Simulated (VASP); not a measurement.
# Ga10SiO18 (a cell with a defect) in VASP: settings compared, part 2 of 2

VASP 6.6.1. The steps go on from the part before.

### Step 4. Single point, r2SCAN

POSCAR reads:

```
Ga10SiO18
1.0
    0.0000000000      9.2496621800      0.0000000000
   -1.3977182400      0.0000000000      5.7085775500
    6.2279771500     -1.5416103600      0.0067278600
Si Ga O
1 10 18
Direct
    0.3658338700      0.7196468600      0.7864051800
    0.2136746600      0.3242376700      0.2928866500
    0.3054251800      0.2226855800      0.8271476400
    0.0442168300      0.7861657200      0.1519083900
    0.5549734300      0.3191230600      0.3275229700
    0.6371632100      0.1754656900      0.8155953200
    0.3697228200      0.8079379700      0.2488715500
    0.7732724600      0.6720274200      0.6759957800
    0.8954593800      0.3228510200      0.3159900400
    0.9536338700      0.1934363500      0.7907521300
    0.7068408900      0.7939111300      0.1774586900
    0.2026540400      0.7582822600      0.0110718100
    0.1544649900      0.2438293300      0.9650094300
    0.2992683200      0.4544337200      0.6687951400
    0.0613937300      0.5479237700      0.3051544500
    0.0649060900      0.1022000900      0.3185048600
    0.2908451800      0.9129318300      0.6635360300
    0.4887515000      0.7558932300      0.0247509600
    0.4986086100      0.2563320800      0.9934305600
    0.6280238400      0.3988366100      0.6479786300
    0.3879231000      0.5354596600      0.3311196700
    0.3875316200      0.1220565000      0.3455681800
    0.5922196500      0.8593663600      0.6899982800
    0.8422144500      0.7408626400      0.0038552300
    0.8321016100      0.2517356500      0.9934888300
    0.9273631100      0.4228859100      0.6315238200
    0.7129402400      0.5604134300      0.3284040200
    0.7158370800      0.1059469700      0.2949419100
    0.9003341700      0.8982898000      0.6342106200
```

INCAR.step1 reads:

```
SYSTEM = Ga10SiO18
ALGO = Normal ; EDIFF = 1E-5
ENCUT = 580 ; GGA = PE
GGA_COMPAT = .FALSE. ; ISMEAR = -1
LASPH = .TRUE. ; LCHARG = .FALSE.
LREAL = .FALSE. ; LWAVE = .TRUE.
NBANDS = 141 ; NELECT = 244.0
NELM = 120 ; PREC = Accurate
SIGMA = 0.01
```

INCAR.step2 reads:

```
SYSTEM = Ga10SiO18
ALGO = Normal ; EDIFF = 1E-6
ENCUT = 580 ; GGA_COMPAT = .FALSE.
ISIF = 2 ; ISMEAR = -1
ISTART = 1 ; LASPH = .TRUE.
LCHARG = .TRUE. ; LELF = .TRUE.
LMIXTAU = .TRUE. ; LREAL = .FALSE.
LVHAR = .TRUE. ; LWAVE = .FALSE.
METAGGA = R2SCAN ; NBANDS = 141
NELECT = 244.0 ; NELM = 120
PREC = Accurate ; SIGMA = 0.01
```

KPOINTS reads:

```
Automatic mesh
0
Gamma
  1 1 1
  0.25 0.25 0.25
```

Potentials or basis: VASP PAW PBE potentials, release 64 (Si, Ga_d, O).

Launch:

```console
> cat potpaw_PBE.64/Si/POTCAR potpaw_PBE.64/Ga_d/POTCAR potpaw_PBE.64/O/POTCAR > POTCAR
> cp INCAR.step1 INCAR
> mpirun -np 1 vasp_std > vasp.out
> cp INCAR.step2 INCAR
> mpirun -np 1 vasp_std > vasp.out
```

OUTCAR:

```text
SYSTEM = Ga10SiO18
   EDIFF = 1E-6
   ENCUT = 580
   ISIF = 2
   ISMEAR = -1
   ISTART = 1
   LASPH = .TRUE.
   LREAL = .FALSE.
   METAGGA = R2SCAN
   NELECT = 244.0
   NELM = 120
   PREC = Accurate

 ion  position               nearest neighbor table
   1  0.366  0.720  0.786-  17 1.59  14 1.62  18 1.64  12 2.30  23 2.51   7 2.88   3 2.97
   2  0.214  0.324  0.293-  15 1.93  16 1.96  21 1.97  13 1.98  22 2.01  14 2.29
   3  0.305  0.223  0.827-  13 1.81  19 1.83  17 1.87  14 1.87   1 2.97
[... 396 lines left out ...]
  Total        9.7213871      3.1612504     13.1898751      1.8758049     -1.6481168     -0.2371506
  in kB       47.3503485     15.3976285     64.2444512      9.1365578     -8.0275485     -1.1550990
  external PRESSURE =      42.3308094 kB  Pullay stress =       0.0000000 kB

 VOLUME and BASIS-vectors are now :
 -----------------------------------------------------------------------------
  energy-cutoff  :      580.00
  volume of cell :      328.94
      direct lattice vectors                 reciprocal lattice vectors
     0.000000000  9.249662180  0.000000000     0.026753887  0.108112056  0.006550563
    -1.397718240  0.000000000  5.708577550    -0.000189185  0.000000000  0.175128666
     6.227977150 -1.541610360  0.006727860     0.160523321  0.000000000  0.039303377

 POSITION                                       TOTAL-FORCE (eV/Angst)
 -----------------------------------------------------------------------------------
      3.89185      2.17151      4.11345        -0.046338     -0.158319     -0.075171
      1.37090      1.52490      1.85291         0.009483      0.011993      0.027663
      4.84020      1.54994      1.27678        -0.092103     -0.010801     -0.015062
     -0.15276      0.17481      4.48891         0.065086     -0.031848     -0.002466
      1.59376      4.62840      1.82394         0.013112      0.002289      0.055335
      4.83426      4.63621      1.00715         0.016167     -0.015713      0.074816
[... 21 lines left out ...]
      1.68881      6.16657      0.60679        -0.080415     -0.018284      0.009848
      2.69429      7.35008      5.13222         0.151197     -0.161865      0.102670
 -----------------------------------------------------------------------------------
    total drift:                               -0.035840     -0.005998      0.022890

  FREE ENERGIE OF THE ION-ELECTRON SYSTEM (eV)
  ---------------------------------------------------
  free  energy   TOTEN  =      -279.0198333041 eV

  energy  without entropy=     -279.0198333041  energy(sigma->0) =     -279.01983330
```

OUTCAR.step1:

```text
SYSTEM = Ga10SiO18
   EDIFF = 1E-5
   ENCUT = 580
   GGA = PE
   ISMEAR = -1
   LASPH = .TRUE.
[... 425 lines left out ...]
      4.83426      4.63621      1.00715        -0.004205      0.002601      0.011123
[... 21 lines left out ...]
      1.68881      6.16657      0.60679         0.005614     -0.001948      0.000812
      2.69429      7.35008      5.13222        -0.027058      0.019275     -0.006119
 -----------------------------------------------------------------------------------
    total drift:                                0.002433      0.001830      0.001473

  FREE ENERGIE OF THE ION-ELECTRON SYSTEM (eV)
  ---------------------------------------------------
  free  energy   TOTEN  =      -165.1570328166 eV

  energy  without entropy=     -165.1570328166  energy(sigma->0) =     -165.15703282
```

OSZICAR.step1:

```text
N       E                     dE             d eps       ncg     rms          rms(c)
DAV:   1     0.496447148158E+04    0.49645E+04   -0.10196E+05   322   0.322E+03
DAV:   2     0.126606137751E+04   -0.36984E+04   -0.34420E+04   282   0.102E+03
DAV:   3    -0.271507764243E+02   -0.12932E+04   -0.12346E+04   370   0.364E+02
DAV:   4    -0.181789606640E+03   -0.15464E+03   -0.15198E+03   316   0.138E+02
DAV:   5    -0.195766880595E+03   -0.13977E+02   -0.13875E+02   436   0.415E+01    0.328E+01
DAV:   6    -0.164600622452E+03    0.31166E+02   -0.13481E+02   500   0.704E+01    0.105E+01
DAV:   7    -0.165340724723E+03   -0.74010E+00   -0.13454E+01   340   0.130E+01    0.663E+00
DAV:   8    -0.165201363896E+03    0.13936E+00   -0.21497E+00   468   0.129E+01    0.182E+00
DAV:   9    -0.165139092820E+03    0.62271E-01   -0.49066E-01   412   0.737E+00    0.509E-01
DAV:  10    -0.165154563556E+03   -0.15471E-01   -0.17218E-01   396   0.218E+00    0.409E-01
DAV:  11    -0.165155864022E+03   -0.13005E-02   -0.30051E-02   324   0.153E+00    0.217E-01
DAV:  12    -0.165156550287E+03   -0.68626E-03   -0.80869E-03   420   0.106E+00    0.737E-02
DAV:  13    -0.165156911671E+03   -0.36138E-03   -0.39726E-03   316   0.468E-01    0.427E-02
DAV:  14    -0.165156994203E+03   -0.82532E-04   -0.11554E-03   420   0.289E-01    0.185E-02
DAV:  15    -0.165157022340E+03   -0.28137E-04   -0.31924E-04   308   0.135E-01    0.140E-02
DAV:  16    -0.165157030486E+03   -0.81468E-05   -0.10883E-04   244   0.871E-02    0.754E-03
DAV:  17    -0.165157032817E+03   -0.23303E-05   -0.41734E-05   236   0.600E-02
   1 F= -.16515703E+03 E0= -.16515703E+03  d E =-.658451E-11
```

Run time: 7.4 min. Hardware: 1 thread of Intel Xeon 8259CL, shared host; peak memory 0.51 GiB.

Results:

* Free energy: -279.0198 eV
* Largest force: 0.426 eV/Å

Forces in eV/Å, atoms in the order of the input:
```
Si  -0.046 -0.158 -0.075
Ga   0.009  0.012  0.028
Ga  -0.092 -0.011 -0.015
Ga   0.065 -0.032 -0.002
Ga   0.013  0.002  0.055
Ga   0.016 -0.016  0.075
Ga  -0.074  0.022 -0.024
Ga  -0.026  0.022 -0.075
Ga   0.036  0.015  0.030
Ga  -0.010  0.021  0.029
Ga  -0.019 -0.019 -0.018
O    0.232  0.032  0.048
O    0.033  0.022  0.004
O    0.177  0.121  0.169
O   -0.157  0.029 -0.096
O   -0.190  0.014  0.015
O    0.374  0.199 -0.043
O   -0.140 -0.126  0.019
O   -0.018 -0.020 -0.053
O   -0.018  0.100 -0.072
O   -0.143 -0.016 -0.022
O   -0.158  0.023 -0.054
O    0.082  0.167  0.125
O   -0.003 -0.016  0.026
O   -0.024 -0.004 -0.062
O   -0.019 -0.167 -0.130
O    0.026 -0.038  0.006
O   -0.080 -0.018  0.010
O    0.151 -0.162  0.103
```

Caveat: the k points lie up to 1.10 Å⁻¹ apart, too coarse for converged energies, forces and pressures; the cell carries a net charge on a neutralising background, which shifts energy and pressure; the cell is charged against a uniform background, so pressure and absolute levels hang on convention; the PAW data sets were made with another functional, which shifts forces and pressure a little.
